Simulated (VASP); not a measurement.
A run of VASP 6.6.1 is set up as follows.

The input INCAR:

```
SYSTEM = AlAs
PREC     = Accurate       ! precision mode
ENCUT    = 500            ! plane-wave cutoff, eV
EDIFF    = 1E-6           ! SCF threshold, eV
ISMEAR   = 0              ! smearing method
SIGMA    = 0.02           ! smearing width, eV
LREAL    = .FALSE.        ! projectors in reciprocal space
LASPH    = .TRUE.         ! aspherical terms in the spheres
NELM     = 120            ! most SCF steps
ALGO     = Normal         ! electronic algorithm
ISIF     = 2              ! what is computed and relaxed
LWAVE    = .FALSE.        ! write WAVECAR
LCHARG   = .FALSE.        ! write CHGCAR
GGA      = PS             ! functional
NBANDS   = 16             ! bands
GGA_COMPAT= .FALSE.
```

KPOINTS

```
Automatic mesh
0
G
  8 6 8
  0 0 0
```

POSCAR

```
AlAs
1.0
    4.0045550873      0.0000000000      0.0000000000
    0.0000000000      5.6632961158      0.0000000000
    0.0000000000      0.0000000000      4.0224854797
Al As
2 2
Direct
    0.0000000000      0.0000000000      0.0000000000
    0.5000000000      0.5000000000      0.5000000000
    0.0000000000      0.2500000000      0.5000000000
    0.5000000000      0.7500000000      0.0000000000
```

Potentials or basis: VASP PAW PBE potentials, release 64 (Al, As).

Run with:

```bash
$ cat potpaw_PBE.64/Al/POTCAR potpaw_PBE.64/As/POTCAR > POTCAR
$ mpirun -np 1 vasp_std > vasp.out
```

(1) Predict the band gap on the k mesh.

(2) What does it give for the largest force?

(3) Estimate the pressure.

Results:

(1) 1.31 eV.

(2) 0.036 eV/Å.

(3) 0.4 GPa.

Caveat: the PAW data sets were made with another functional, which shifts forces and pressure a little.

Time and hardware: the PBEsol single point behind this (4 atoms in its input) took 2.1 min of wall time on one MPI rank of Intel Xeon 6975P-C. The host was shared with other jobs, which can slow a run.
